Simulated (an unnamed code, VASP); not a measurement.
# MoSeS in VASP and in the unnamed code

```
S Mo Se
1.0
     3.15798    0.00000    0.00000
    -1.57899    2.73489    0.00000
     0.00000    0.00000   24.54000
S Mo Se
1 1 1
Direct
  0.00000 0.00000 0.55650
  0.33333 0.66667 0.61902
  0.00000 0.00000 0.68880
```

Alike in both runs: task single point; functional PBEsol; dispersion D4; k mesh 12 × 12 × 1; occupations gaussian, width 0.04 eV; no spin polarisation.

|  | VASP | unnamed code |
| --- | --- | --- |
| version | VASP 6.6.1 | unnamed code |
| potentials or method | VASP PAW PBE potentials, release 64 (S, Mo_sv, Se), cutoff 400 eV | scalar-relativistic, plane waves, PAW |
| valence electrons in the cell | 26 | 36 |

|  | VASP | unnamed code | unnamed code less VASP |
| --- | --- | --- | --- |
| gap on the k mesh at the Fermi level (eV) | 1.69 | 1.69 | -0.003 |
| least direct gap on the mesh (eV) | 1.87 | 1.86 | -0.003 |
| rms of the force components (eV/Å) | 0.027 | 0.029 | +0.0025 |

VASP's potentials were made for PBE, not for PBEsol. Atom by atom the forces differ by 0.022 eV/Å (rms over components). VASP's potentials hold 26 valence electrons a cell and the unnamed code's 36, so a difference there can come from the potentials and not from the codes. The unnamed code's warnings: xc potential rough in thin density.

How long it took:

- unnamed code: 7.2 s of wall time on 2 threads of an AMD EPYC 7R43 (Zen 3), started by `dft run input.yaml --threads 2 --pin off --max-ram 5120MiB --backend cpu --events-out ev --progress --plain --runs-dir out`.

Each time is that of a single run on a shared host, so it is rough. A time includes anything else that the run computed. The unnamed code was a development build. These times show the scale of the cost.
